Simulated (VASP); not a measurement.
# MnO in VASP: further runs

Runs on MnO. Level: PBE+U. Tasks: single point.

Everything below comes from runs of VASP 6.6.1. Logs are shortened: lines on timing, memory, paths and dates and some standing lists are left out, and cuts for length are marked.

## Step 1: The cell of the first run

The structure is trigonal, space group R-3m (No. 166). The conventional cell has a = 3.210 Å, b = 3.210 Å, c = 7.709 Å, α = 90.00°, β = 90.00°, γ = 120.00°. Within 3.0 Å of Mn (site symmetry -3m) lie 6 O at 2.25 Å. Within 3.0 Å of O (site symmetry -3m) lie 6 Mn at 2.25 Å.

## Step 2: Single point, PBE+U, collinear spin, antiferromagnetic start

Input file INCAR:

```
PREC = Accurate
ENCUT = 700
EDIFF = 1E-6
ISMEAR = 0
SIGMA = 0.05
LREAL = F
LASPH = T
NELM = 200
ALGO = Normal
ISIF = 2
LWAVE = F
LCHARG = F
ISPIN = 2
MAGMOM = 5 -5 0 0
LORBIT = 11
LMAXMIX = 4
LDAU = T
LDAUTYPE = 2
LDAUL = 2 -1
LDAUU = 3.9 0
LDAUJ = 0 0
LDAUPRINT = 1
GGA = PE
NBANDS = 33
GGA_COMPAT = F
```

Input file KPOINTS:

```
regular mesh
0
Gamma
  12 12 6
```

Input file POSCAR:

```
MnO
1.0
    0.0000000000      2.2695972285      2.2695972285
    2.2695972285      0.0000000000      2.2695972285
    4.4801717668      4.4801717668      0.0590226902
Mn O
2 2
Direct
    0.0000000000      0.0000000000      0.0000000000
    0.0000000000      0.0000000000      0.5000000000
    0.5000000006      0.5000000006      0.2499999991
    0.4999999994      0.4999999994      0.7500000009
```

Potentials or basis: VASP PAW PBE potentials, release 64 (Mn_sv, O).

The run is started by

```bash
$ cat potpaw_PBE.64/Mn_sv/POTCAR potpaw_PBE.64/O/POTCAR > POTCAR
$ mpirun -np 1 vasp_std > vasp.out
```

OUTCAR:

```text
PREC = Accurate
   ENCUT = 700
   EDIFF = 1E-6
   ISMEAR = 0
   LREAL = F
   LASPH = T
   NELM = 200
   ISIF = 2
   ISPIN = 2
   LORBIT = 11
   GGA = PE

 ion  position               nearest neighbor table
   1  0.000  0.000  0.000-   3 2.25   3 2.25   4 2.25   4 2.25   3 2.25   4 2.25
   2  0.000  0.000  0.500-   3 2.25   4 2.25   3 2.25   4 2.25   4 2.25   3 2.25
   3  0.500  0.500  0.250-   1 2.25   1 2.25   1 2.25   2 2.25   2 2.25   2 2.25
   4  0.500  0.500  0.750-   1 2.25   1 2.25   1 2.25   2 2.25   2 2.25   2 2.25

  LATTYP: Found a trigonal (rhomboedric) cell.
 ALAT       =     5.4630777625
 COS(alpha) =     0.8274071421

  Lattice vectors:

 A1 = (   4.4801717668,   2.2105745383,  -2.2105745383)
 A2 = (   2.2105745383,   2.2105745383,  -4.4801717668)
 A3 = (   2.2105745383,   4.4801717668,  -2.2105745383)

Analysis of symmetry for initial positions (statically):
=====================================================================
 Subroutine PRICEL returns following result:

  LATTYP: Found a trigonal (rhomboedric) cell.
 ALAT       =     3.1680972917
 COS(alpha) =     0.4867835545
[... 12 lines left out ...]
 Subroutine GETGRP returns: Found 12 space group operations
 (whereof 12 operations were pure point group operations)
 out of a pool of 12 trial point group operations.

The static configuration has the point symmetry D_3d.

Analysis of symmetry for dynamics (positions and initial velocities):
=====================================================================
 Subroutine PRICEL returns following result:

  LATTYP: Found a trigonal (rhomboedric) cell.
 ALAT       =     3.1680972917
 COS(alpha) =     0.4867835545
[... 12 lines left out ...]
 Subroutine GETGRP returns: Found 12 space group operations
 (whereof 12 operations were pure point group operations)
 out of a pool of 12 trial point group operations.

The dynamic configuration has the point symmetry D_3d.

Analysis of structural, dynamic, and magnetic symmetry:
=====================================================================
 Subroutine PRICEL returns following result:

  LATTYP: Found a trigonal (rhomboedric) cell.
 ALAT       =     3.1680972917
 COS(alpha) =     0.4867835545
[... 12 lines left out ...]
 Subroutine GETGRP returns: Found 12 space group operations
 (whereof 12 operations were pure point group operations)
 out of a pool of 12 trial point group operations.

The overall configuration has the point symmetry D_3d.

 Subroutine INISYM returns: Found 12 space group operations
 (whereof 12 operations are pure point group operations),
 and found     2 'primitive' translations

----------------------------------------------------------------------------------------

                                     Primitive cell

  volume of cell :      22.9257

  direct lattice vectors                    reciprocal lattice vectors
     2.240085883 -0.029511345 -2.240085883     0.221764189 -0.218842623 -0.221764189
    -0.029511345  2.240085883 -2.240085883    -0.218842623  0.221764189 -0.221764189
     2.240085883  2.240085883  0.029511345     0.221764189  0.221764189  0.218842623

  length of vectors
[... 136 lines left out ...]
  0.0000  0.0001  0.0000 -0.0001  0.9416

spin component  2

  0.0143  0.0001  0.0013  0.0001 -0.0000
  0.0001  0.0143  0.0007 -0.0001 -0.0012
  0.0013  0.0007  0.0559  0.0007 -0.0000
  0.0001 -0.0001  0.0007  0.0143  0.0012
 -0.0000 -0.0012 -0.0000  0.0012  0.0559

 occupancies and eigenvectors

  o =  0.0140  v =  0.0000  0.0000  0.0000  0.0000  0.0000 -0.5774  0.5774 -0.0000  0.5774  0.0000      0.0000  0.0000  0.0000  0.0000  0.0000  0.0000  0.0000  0.0000  0.0000  0.0000
  o =  0.0143  v =  0.0000  0.0000  0.0000  0.0000  0.0000  0.2779  0.8033 -0.0134 -0.5254  0.0369      0.0000  0.0000  0.0000  0.0000  0.0000  0.0000  0.0000  0.0000  0.0000  0.0000
  o =  0.0143  v =  0.0000  0.0000  0.0000  0.0000  0.0000 -0.7671 -0.1429  0.0369 -0.6242  0.0134      0.0000  0.0000  0.0000  0.0000  0.0000  0.0000  0.0000  0.0000  0.0000  0.0000
  o =  0.0559  v =  0.0000  0.0000  0.0000  0.0000  0.0000  0.0000 -0.0278  0.0000  0.0278  0.9992      0.0000  0.0000  0.0000  0.0000  0.0000  0.0000  0.0000  0.0000  0.0000  0.0000
  o =  0.0559  v =  0.0000  0.0000  0.0000  0.0000  0.0000  0.0321  0.0160  0.9992  0.0160 -0.0000      0.0000  0.0000  0.0000  0.0000  0.0000  0.0000  0.0000  0.0000  0.0000  0.0000
  o =  0.9074  v = -0.5774  0.5774  0.0000  0.5774 -0.0000  0.0000  0.0000  0.0000  0.0000  0.0000      0.0000  0.0000  0.0000  0.0000  0.0000  0.0000  0.0000  0.0000  0.0000  0.0000
  o =  0.9079  v = -0.1130 -0.7568 -0.0006  0.6438  0.0040  0.0000  0.0000  0.0000  0.0000  0.0000      0.0000  0.0000  0.0000  0.0000  0.0000  0.0000  0.0000  0.0000  0.0000  0.0000
  o =  0.9079  v =  0.8086  0.3065  0.0040  0.5022  0.0006  0.0000  0.0000  0.0000  0.0000  0.0000      0.0000  0.0000  0.0000  0.0000  0.0000  0.0000  0.0000  0.0000  0.0000  0.0000
  o =  0.9416  v =  0.0000  0.0029  0.0000 -0.0029  1.0000  0.0000  0.0000  0.0000  0.0000  0.0000      0.0000  0.0000  0.0000  0.0000  0.0000  0.0000  0.0000  0.0000  0.0000  0.0000
  o =  0.9416  v = -0.0033 -0.0017  1.0000 -0.0017 -0.0000  0.0000  0.0000  0.0000  0.0000  0.0000      0.0000  0.0000  0.0000  0.0000  0.0000  0.0000  0.0000  0.0000  0.0000  0.0000

atom =   2  type =  1  l = 2

 onsite density matrix

spin component  1

  0.0143  0.0001  0.0013  0.0001 -0.0000
  0.0001  0.0143  0.0007 -0.0001 -0.0012
  0.0013  0.0007  0.0559  0.0007  0.0000
  0.0001 -0.0001  0.0007  0.0143  0.0012
 -0.0000 -0.0012  0.0000  0.0012  0.0559

spin component  2

  0.9078  0.0002 -0.0001  0.0002  0.0000
  0.0002  0.9078 -0.0001 -0.0002  0.0001
 -0.0001 -0.0001  0.9416 -0.0001  0.0000
  0.0002 -0.0002 -0.0001  0.9078 -0.0001
  0.0000  0.0001  0.0000 -0.0001  0.9416

 occupancies and eigenvectors

  o =  0.0140  v =  0.5774 -0.5774  0.0000 -0.5774 -0.0000  0.0000  0.0000  0.0000  0.0000  0.0000      0.0000  0.0000  0.0000  0.0000  0.0000  0.0000  0.0000  0.0000  0.0000  0.0000
  o =  0.0143  v =  0.4326  0.8154 -0.0208 -0.3828  0.0333  0.0000  0.0000  0.0000  0.0000  0.0000      0.0000  0.0000  0.0000  0.0000  0.0000  0.0000  0.0000  0.0000  0.0000  0.0000
  o =  0.0143  v = -0.6918  0.0287  0.0333 -0.7205  0.0208  0.0000  0.0000  0.0000  0.0000  0.0000      0.0000  0.0000  0.0000  0.0000  0.0000  0.0000  0.0000  0.0000  0.0000  0.0000
  o =  0.0559  v =  0.0074  0.0307  0.2309 -0.0233 -0.9722  0.0000  0.0000  0.0000  0.0000  0.0000      0.0000  0.0000  0.0000  0.0000  0.0000  0.0000  0.0000  0.0000  0.0000  0.0000
  o =  0.0559  v = -0.0312 -0.0092 -0.9722 -0.0220 -0.2309  0.0000  0.0000  0.0000  0.0000  0.0000      0.0000  0.0000  0.0000  0.0000  0.0000  0.0000  0.0000  0.0000  0.0000  0.0000
  o =  0.9074  v =  0.0000  0.0000  0.0000  0.0000  0.0000 -0.5774  0.5774  0.0000  0.5774 -0.0000      0.0000  0.0000  0.0000  0.0000  0.0000  0.0000  0.0000  0.0000  0.0000  0.0000
  o =  0.9079  v =  0.0000  0.0000  0.0000  0.0000  0.0000 -0.1120 -0.7564 -0.0006  0.6444  0.0040      0.0000  0.0000  0.0000  0.0000  0.0000  0.0000  0.0000  0.0000  0.0000  0.0000
  o =  0.9079  v =  0.0000  0.0000  0.0000  0.0000  0.0000  0.8088  0.3074  0.0040  0.5014  0.0006      0.0000  0.0000  0.0000  0.0000  0.0000  0.0000  0.0000  0.0000  0.0000  0.0000
  o =  0.9416  v =  0.0000  0.0000  0.0000  0.0000  0.0000  0.0000  0.0029  0.0000 -0.0029  1.0000      0.0000  0.0000  0.0000  0.0000  0.0000  0.0000  0.0000  0.0000  0.0000  0.0000
  o =  0.9416  v =  0.0000  0.0000  0.0000  0.0000  0.0000 -0.0033 -0.0017  1.0000 -0.0017 -0.0000      0.0000  0.0000  0.0000  0.0000  0.0000  0.0000  0.0000  0.0000  0.0000  0.0000

 number of electron      42.0000003 magnetization      -0.0000000

 Free energy of the ion-electron system (eV)
  ---------------------------------------------------
  ext. energy  EPLUGINS =         0.00000000
  ---------------------------------------------------
  free energy    TOTEN  =       -30.82896991 eV

  energy without entropy =      -30.82896991  energy(sigma->0) =      -30.82896991

 E-fermi :   7.4453     XC(G=0): -11.6193

 val. band max:        7.1309308428   @ k =   0.0000   0.0000   0.5000
 cond. band min:       8.7042663664   @ k =   0.0000   0.0000   0.0000
 fundamental gap:      1.5733355237
 Fermi energy:         7.4452979308

 spin component 1

 k-point     1 :       0.0000    0.0000    0.0000
  band No.  band energies     occupation
      1     -72.9746      1.00000
      2     -67.9584      1.00000
      3     -41.7582      1.00000
      4     -41.7175      1.00000
      5     -41.7175      1.00000
      6     -36.8264      1.00000
[... 1721 lines left out ...]
     32      19.6231      0.00000
     33      21.6983      0.00000

 [... further k-points ...]

------------------------ aborting loop because EDIFF is reached ----------------------------------------

  FORCE on cell =-STRESS in cart. coord.  units (eV):
  Direction    XX          YY          ZZ          XY          YZ          ZX
  --------------------------------------------------------------------------------------
  -------------------------------------------------------------------------------------
  Total       -0.7876678     -0.7876678     -0.7876678     -0.0021815      0.0021815      0.0021815
  in kB      -27.5233727    -27.5233727    -27.5233727     -0.0762289      0.0762289      0.0762289
  external PRESSURE =     -27.5233727 kB  Pullay stress =       0.0000000 kB

 VOLUME and BASIS-vectors are now :
 -----------------------------------------------------------------------------
  energy-cutoff  :      700.00
  volume of cell :       45.85
      direct lattice vectors                 reciprocal lattice vectors
     0.000000000  2.269597228  2.269597228    -0.221764189  0.218842623  0.221764189
     2.269597228  0.000000000  2.269597228     0.218842623 -0.221764189  0.221764189
     4.480171767  4.480171767  0.059022690     0.112342878  0.112342878 -0.112342878

 POSITION                                       TOTAL-FORCE (eV/Angst)
 -----------------------------------------------------------------------------------
      0.00000      0.00000      0.00000        -0.000000     -0.000000      0.000000
      2.24009      2.24009      0.02951        -0.000000     -0.000000      0.000000
      2.25484      2.25484      2.28435         0.000000      0.000000     -0.000000
      4.49493      4.49493      2.31386        -0.000000     -0.000000     -0.000000
 -----------------------------------------------------------------------------------
    total drift:                                0.000000      0.000000      0.000000

  FREE ENERGIE OF THE ION-ELECTRON SYSTEM (eV)
  ---------------------------------------------------
  free  energy   TOTEN  =       -30.8289699084 eV

  energy  without entropy=      -30.8289699084  energy(sigma->0) =      -30.82896991

 total charge

# of ion       s       p       d       tot
------------------------------------------
    1        2.111   6.010   4.738  12.858
    2        2.111   6.010   4.738  12.858
    3        1.551   3.432   0.000   4.983
    4        1.551   3.432   0.000   4.983
--------------------------------------------------
tot          7.324  18.884   9.476  35.683

 magnetization (x)

# of ion       s       p       d       tot
------------------------------------------
    1        0.015   0.013   4.434   4.462
    2       -0.015  -0.013  -4.434  -4.462
    3        0.000   0.000   0.000   0.000
    4        0.000   0.000   0.000   0.000
--------------------------------------------------
tot          0.000   0.000  -0.000  -0.000
```

Run time: 6.7 min. Hardware: 1 thread of Intel Xeon Platinum 8488C (Sapphire Rapids), shared host; peak memory 0.44 GiB.

Results:

* Free energy: -30.8290 eV
* Pressure: -2.8 GPa
* Band gap on the k mesh: 1.57 eV
* Net moment: 0.00 μB per cell
* Site moments: Mn +4.46, -4.46; O +0.00 μB
* Valence electrons inside the program's atomic spheres: Mn 12.86; O 4.98

Eigenvalues of the final occupation matrices:
| site | spin | trace | eigenvalues |
| --- | --- | --- | --- |
| site 1 d | 1 | 4.61 | 0.91 0.91 0.91 0.94 0.94 |
| site 1 d | 2 | 0.15 | 0.01 0.01 0.01 0.06 0.06 |
| site 2 d | 1 | 0.15 | 0.01 0.01 0.01 0.06 0.06 |
| site 2 d | 2 | 4.61 | 0.91 0.91 0.91 0.94 0.94 |

## Step 3: Single point, PBE+U, collinear spin, antiferromagnetic start (11.46 Å³/atom)

Changes to INCAR since step 2:

```diff
@@ -11,5 +11,5 @@
 LWAVE = F
-LCHARG = F
+LCHARG = T
 ISPIN = 2
-MAGMOM = 5 -5 0 0
+MAGMOM = 4.7 -4.7 0 0
 LORBIT = 11
@@ -23,2 +23,4 @@
 GGA = PE
+LELF = T
+LVHAR = T
 NBANDS = 33
```

KPOINTS is that of step 2.

POSCAR is that of step 2.

Potentials or basis: VASP PAW PBE potentials, release 64 (Mn_sv, O).

The run is started by

```bash
$ cat potpaw_PBE.64/Mn_sv/POTCAR potpaw_PBE.64/O/POTCAR > POTCAR
$ mpirun -np 1 vasp_std > vasp.out
```

Wall time 4.3 min (1 thread of Intel Xeon 6975P-C (Granite Rapids), shared host); peak memory 0.44 GiB.

The run converged. Its results:

| Property | Result |
| --- | --- |
| Free energy | -30.8290 eV |
| Pressure | -2.8 GPa |
| Band gap on the k mesh | 1.57 eV |
| Net moment | 0.00 μB per cell |
| Site moments | Mn +4.46, -4.46; O +0.00 μB |
| Valence electrons inside the program's atomic spheres | Mn 12.86; O 4.98 |

Levels at points of the mesh, in eV from the valence-band top:
Spin up:
```tsv
k point	band 18	band 19	band 20	band 21	band 22	band 23	band 24	band 25
(0.00, 0.00, 0.00)	-1.66	-1.54	-0.57	-0.57	1.57	4.64	4.70	4.70
(0.50, 0.00, 0.00)	-2.22	-1.89	-0.36	-0.28	3.79	5.44	5.50	5.59
(0.00, 0.00, 0.50)	-2.32	-2.01	0.00	0.00	3.75	3.94	4.64	4.64
(0.50, 0.00, 0.50)	-2.22	-1.73	-0.54	-0.24	3.57	5.26	5.58	5.65
```
Spin down:
```tsv
k point	band 17	band 18	band 19	band 20	band 21	band 22	band 23	band 24	band 25	band 26
(0.00, 0.00, 0.00)	-1.66	-1.66	-1.54	-0.57	-0.57	1.57	4.64	4.70	4.70	5.39
(0.50, 0.00, 0.00)	-2.55	-2.22	-1.89	-0.36	-0.28	3.79	5.44	5.50	5.59	5.89
(0.00, 0.00, 0.50)	-2.32	-2.32	-2.01	0.00	0.00	3.75	3.94	4.64	4.64	4.86
(0.50, 0.00, 0.50)	-2.70	-2.22	-1.73	-0.54	-0.24	3.57	5.26	5.58	5.65	5.90
```

Eigenvalues of the final occupation matrices:
```csv
site,spin,trace,eigenvalues
site 1 d,1,4.61,0.91 0.91 0.91 0.94 0.94
site 1 d,2,0.15,0.01 0.01 0.01 0.06 0.06
site 2 d,1,0.15,0.01 0.01 0.01 0.06 0.06
site 2 d,2,4.61,0.91 0.91 0.91 0.94 0.94
```

## Step 4: Single point, PBE+U, collinear spin, ferromagnetic start

Input file INCAR:

```
SYSTEM = MnO
  ALGO = Normal
  EDIFF = 1E-6
  ENCUT = 1340
  GGA = PE
  GGA_COMPAT = .FALSE.
  ISIF = 2
  ISMEAR = 0
  ISPIN = 2
  LASPH = .TRUE.
  LCHARG = .FALSE.
  LDAU = .TRUE.
  LDAUJ = 0 0
  LDAUL = 2 -1
  LDAUPRINT = 1
  LDAUTYPE = 2
  LDAUU = 3.9 0
  LMAXMIX = 4
  LORBIT = 11
  LREAL = .FALSE.
  LWAVE = .FALSE.
  MAGMOM = 0.5 0
  NBANDS = 22
  NELM = 200
  PREC = Accurate
  SIGMA = 0.05
```

Input file KPOINTS:

```
k-points
0
G
  12 12 12
  0 0 0
```

Input file POSCAR:

```
MnO
1.0
    0.0000000000      2.2664570858      2.2664570858
    2.2664570858      0.0000000000      2.2664570858
    2.2664570858      2.2664570858      0.0000000000
Mn O
1 1
Direct
    0.0000000000      0.0000000000      0.0000000000
    0.5000000000      0.5000000000      0.5000000000
```

Potentials or basis: VASP PAW PBE potentials, release 64 (Mn_sv, O_h).

The run is started by

```bash
$ cat potpaw_PBE.64/Mn_sv/POTCAR potpaw_PBE.64/O_h/POTCAR > POTCAR
$ mpirun -np 1 vasp_std > vasp.out
```

OUTCAR:

```text
SYSTEM = MnO
   EDIFF = 1E-6
   ENCUT = 1340
   GGA = PE
   ISIF = 2
   ISMEAR = 0
   ISPIN = 2
   LASPH = .TRUE.
   LORBIT = 11
   LREAL = .FALSE.
   NELM = 200
   PREC = Accurate

 ion  position               nearest neighbor table
   1  0.000  0.000  0.000-
   2  0.500  0.500  0.500-

  LATTYP: Found a face centered cubic cell.
 ALAT       =     4.5329141716

  Lattice vectors:

 A1 = (   0.0000000000,   2.2664570858,   2.2664570858)
 A2 = (   2.2664570858,   0.0000000000,   2.2664570858)
[... 1451 lines left out ...]
  external PRESSURE =     -24.5352099 kB  Pullay stress =       0.0000000 kB

 VOLUME and BASIS-vectors are now :
 -----------------------------------------------------------------------------
  energy-cutoff  :     1340.00
  volume of cell :       23.28
      direct lattice vectors                 reciprocal lattice vectors
     0.000000000  2.266457086  2.266457086    -0.220608633  0.220608633  0.220608633
     2.266457086  0.000000000  2.266457086     0.220608633 -0.220608633  0.220608633
     2.266457086  2.266457086  0.000000000     0.220608633  0.220608633 -0.220608633

 POSITION                                       TOTAL-FORCE (eV/Angst)
 -----------------------------------------------------------------------------------
      0.00000      0.00000      0.00000         0.000000     -0.000000      0.000000
      2.26646      2.26646      2.26646         0.000000      0.000000      0.000000
 -----------------------------------------------------------------------------------
    total drift:                                0.000000     -0.000000     -0.000000

  FREE ENERGIE OF THE ION-ELECTRON SYSTEM (eV)
  ---------------------------------------------------
  free  energy   TOTEN  =       -15.3440858996 eV

  energy  without entropy=      -15.3440543510  energy(sigma->0) =      -15.34407013

 total charge

# of ion       s       p       d       tot
------------------------------------------
    1        2.111   6.009   4.735  12.855
    2        1.039   2.299   0.000   3.338
--------------------------------------------------
tot          3.150   8.307   4.735  16.193

 magnetization (x)

# of ion       s       p       d       tot
------------------------------------------
    1        0.023   0.015   4.469   4.507
    2        0.022   0.104   0.000   0.126
--------------------------------------------------
tot          0.045   0.119   4.469   4.632
```

stdout:

```text
POSCAR found type information on POSCAR MnO
 POSCAR found :  2 types and       2 ions
 scaLAPACK will be used
 LDA part: xc-table for (Slater+PW92), standard interpolation
 POSCAR, INCAR and KPOINTS ok, starting setup
 FFT: planning ... GRIDC
 FFT: planning ... GRID_SOFT
 FFT: planning ... GRID
 WAVECAR not read
 entering main loop
```

Wall time 4.4 min (1 thread of Intel Xeon Platinum 8488C (Sapphire Rapids), shared host); peak memory 0.44 GiB.

What came out:

| Quantity | Value |
| --- | --- |
| Free energy | -15.3441 eV |
| Pressure | -2.5 GPa |
| Band gap on the k mesh | 0.06 eV (least direct gap 2.29 eV) |
| Net moment | 5.00 μB per cell |
| Site moments | Mn +4.51; O +0.13 μB |
| Valence electrons inside the program's atomic spheres | Mn 12.86; O 3.34 |

Eigenvalues of the final occupation matrices:
```
    site  spin  trace               eigenvalues
site 1 d     1   4.62  0.91 0.91 0.91 0.94 0.94
site 1 d     2   0.14  0.01 0.01 0.01 0.05 0.05
```

Caveat: a cell with one magnetic atom can't hold antiferromagnetic order, which such compounds often take. A k mesh can miss the band edges.
